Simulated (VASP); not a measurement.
# Al24H2O37 in VASP: notebook, part 3 of 3

VASP 6.6.1. Earlier steps stand in the parts before.

### Step 5. Single point, PBE+D3(BJ)

Input file INCAR:

```
SYSTEM = Al24H2O37
PREC = Accurate
ENCUT = 520
EDIFF = 1E-6
ISMEAR = 0
SIGMA = 0.03
LREAL = Auto
LASPH = .TRUE.
NELM = 120
ALGO = Normal
ISIF = 2
LWAVE = .FALSE.
LCHARG = .FALSE.
GGA = PE
IVDW = 12
NBANDS = 185
GGA_COMPAT = .FALSE.
NELMDL = -8
```

Input file KPOINTS:

```
regular mesh
0
G
  1 1 1
  0 0 0
```

Input file POSCAR:

```
Al24H2O37
1.0
    9.5180000000      0.0000000000      0.0000000000
   -4.7590000000      8.2428300000      0.0000000000
    0.0000000000      0.0000000000     21.5063460000
Al O H
24 37 2
Direct
    0.0000000000      0.0000000000      0.2169200198
    0.3351897383      0.1681939334      0.3042436405
   -0.0006460505     -0.0009592579      0.3577159039
    0.3333329900      0.1666670306      0.1162449911
    0.1666670100      0.3333329694      0.1941759888
    0.1689315868      0.3343300784      0.3167002428
    0.0000000000      0.5000000000      0.2169200198
    0.3345467382      0.6649613058      0.3051519770
    0.0000190017      0.4993590793      0.3589834833
    0.3333329900      0.6666670306      0.1162449911
    0.1666670100      0.8333329694      0.1941759888
    0.1667947605      0.8330944591      0.3176742809
    0.5000000000      0.0000000000      0.2169200198
    0.8332295092      0.1665777409      0.3057216693
    0.5007872380     -0.0001506764      0.3598071007
    0.8333329900      0.1666670306      0.1162449911
    0.6666670100      0.3333329694      0.1941759888
    0.6653271561      0.3340760394      0.3172031641
    0.5000000000      0.5000000000      0.2169200198
    0.8306742772      0.6652434904      0.3050982719
    0.5018288568      0.5012948223      0.3765577844
    0.8333329900      0.6666670306      0.1162449911
    0.6666670100      0.8333329694      0.1941759888
    0.6655824707      0.8306593731      0.3171292325
    0.1531199832      0.0000000000      0.1552100017
    0.0000000005      0.1531199843      0.1552100017
    0.3468800163      0.3468800157      0.1552100017
    0.4948083013      0.1752015995      0.3590569035
    0.3283843124      0.3215294990      0.3567298229
    0.1811136457      0.0059932086      0.3586804565
    0.0106885969      0.3356165298      0.2589355719
    0.1645498745      0.1755471119      0.2581471069
    0.3211494148      0.4877485039      0.2570255310
    0.1531199832      0.5000000000      0.1552100017
    0.0000000005      0.6531199843      0.1552100017
    0.3468800163      0.8468800157      0.1552100017
    0.4950657293      0.6728116436      0.3583832884
    0.3251015692      0.8188982425      0.3589120160
    0.1812522926      0.5038815552      0.3600979915
    0.0113050773      0.8356622665      0.2587001065
    0.1645775061      0.6751314779      0.2588431805
    0.3238508406      0.9881793025      0.2583490938
    0.6531199832      0.0000000000      0.1552100017
    0.5000000005      0.1531199843      0.1552100017
    0.8468800163      0.3468800157      0.1552100017
    0.9972316183      0.1764949659      0.3590152414
    0.8236290092      0.3193408089      0.3588176253
    0.6808678513      0.0035982787      0.3589800889
    0.5123422036      0.3330796583      0.2566680551
    0.6647544530      0.1748659138      0.2586828557
    0.8242687587      0.4888823377      0.2583996370
    0.6531199832      0.5000000000      0.1552100017
    0.5000000005      0.6531199843      0.1552100017
    0.8468800163      0.8468800157      0.1552100017
    0.9944347780      0.6748405584      0.3586936154
    0.8237523733      0.8182557447      0.3589408912
    0.6780395997      0.5048243140      0.3581049984
    0.5112106963      0.8351347777      0.2584337665
    0.6664378923      0.6785618531      0.2568767377
    0.8254400754      0.9897168812      0.2589396637
    0.4332058913      0.4503386580      0.4641074779
    0.3461290818      0.3417326331      0.4504665274
    0.3766121676      0.5095565479      0.4737114803
```

Launch:

```
$ cat potpaw_PBE.64/Al/POTCAR potpaw_PBE.64/O/POTCAR potpaw_PBE.64/H/POTCAR > POTCAR
$ mpirun -np 1 vasp_gam > vasp.out
```

Run time: 17 min. Hardware: 1 thread of Oxide Virtual Turin-like, shared host; peak memory 1.4 GiB.

It converged, with:

```yaml
Free_energy: -448.5631 eV
Largest_force: 6.586 eV/Å
Dispersion_energy_per_atom: -0.157 eV
```

Forces on the atoms (eV/Å):
```
Al  -0.010 -0.054 -2.497
Al   0.004  0.006  0.008
Al  -0.031  0.012  0.042
Al   0.024  0.030  6.575
Al   0.031  0.106 -0.577
Al   0.010 -0.004  0.013
Al   0.013  0.004 -2.404
Al  -0.002 -0.004  0.012
Al  -0.003  0.030  0.041
Al   0.020 -0.032  6.583
Al   0.002  0.008 -0.512
Al   0.009 -0.010  0.018
Al   0.023 -0.002 -2.387
Al   0.015 -0.006  0.017
Al   0.002  0.006  0.039
Al  -0.002  0.001  6.586
Al  -0.101 -0.032 -0.501
Al  -0.005  0.002  0.013
Al   0.015 -0.008 -1.872
Al   0.000 -0.003  0.013
Al   0.053 -0.053  0.042
Al  -0.044 -0.002  6.579
Al   0.077 -0.101 -0.511
Al   0.005  0.001  0.016
O    1.902  0.472 -1.220
O   -1.399  1.413 -1.217
O   -0.524 -1.950 -1.323
O   -0.020  0.022 -0.016
O   -0.006  0.007  0.012
O    0.048  0.011 -0.018
O   -0.002  0.000  0.000
O    0.003 -0.001 -0.003
O   -0.005  0.009  0.001
O    1.830  0.502 -1.284
O   -1.350  1.418 -1.186
O   -0.539 -1.901 -1.211
O   -0.033  0.032 -0.033
O   -0.003 -0.028 -0.018
O    0.023  0.012 -0.019
O    0.002 -0.008 -0.002
O    0.000  0.004  0.004
O   -0.001 -0.004  0.003
O    1.924  0.492 -1.210
O   -1.358  1.324 -1.311
O   -0.515 -1.905 -1.215
O   -0.016  0.015 -0.020
O   -0.026 -0.034 -0.019
O    0.012 -0.005 -0.019
O    0.000 -0.004  0.011
O   -0.004  0.013  0.006
O   -0.009 -0.011 -0.001
O    1.960  0.540 -1.347
O   -1.442  1.422 -1.332
O   -0.478 -1.833 -1.285
O    0.003  0.010 -0.019
O   -0.022 -0.010 -0.011
O    0.010 -0.007 -0.019
O    0.002 -0.006  0.005
O   -0.007  0.005 -0.001
O    0.003  0.004 -0.003
O    0.011  0.070 -0.043
H   -0.018 -0.105 -0.003
H   -0.063  0.116  0.028
```

Levels at points of the mesh, in eV from the Fermi level:
```
           k point  band 145  band 146  band 147  band 148  band 149  band 150  band 151  band 152
(0.00, 0.00, 0.00)     -0.59     -0.57     -0.23     -0.22      0.22      0.64      0.65      0.66
```

Caveat: the k points lie up to 0.76 Å⁻¹ apart; there is no dipole correction, which matters where the two faces differ.

### Step 6. Summary

```tsv
spin	cell	smearing	largest force (eV/Å)
collinear	as given, atomic positions A	gaussian 0.03 eV	6.59
off	as given, atomic positions B	gaussian 0.4 eV	6.10
off	as given, atomic positions C	gaussian 0.03 eV	6.59
off	as given, atomic positions D	gaussian 0.03 eV	6.59
```

Alike in all rows: task single point; level PBE+D3(BJ); potentials or basis VASP PAW PBE potentials, release 64 (Al, O, H); k mesh 1 × 1 × 1; cutoff (eV) 520.

Caveats: all runs use coarse meshes; there is no dipole correction, which matters where the two faces differ; so wide a smearing shifts energies and pressures (at least some runs); semilocal functionals underestimate gaps, and a narrow one can read as zero (at least some runs).

Absolute energies hang on the potentials; compare differences alone.
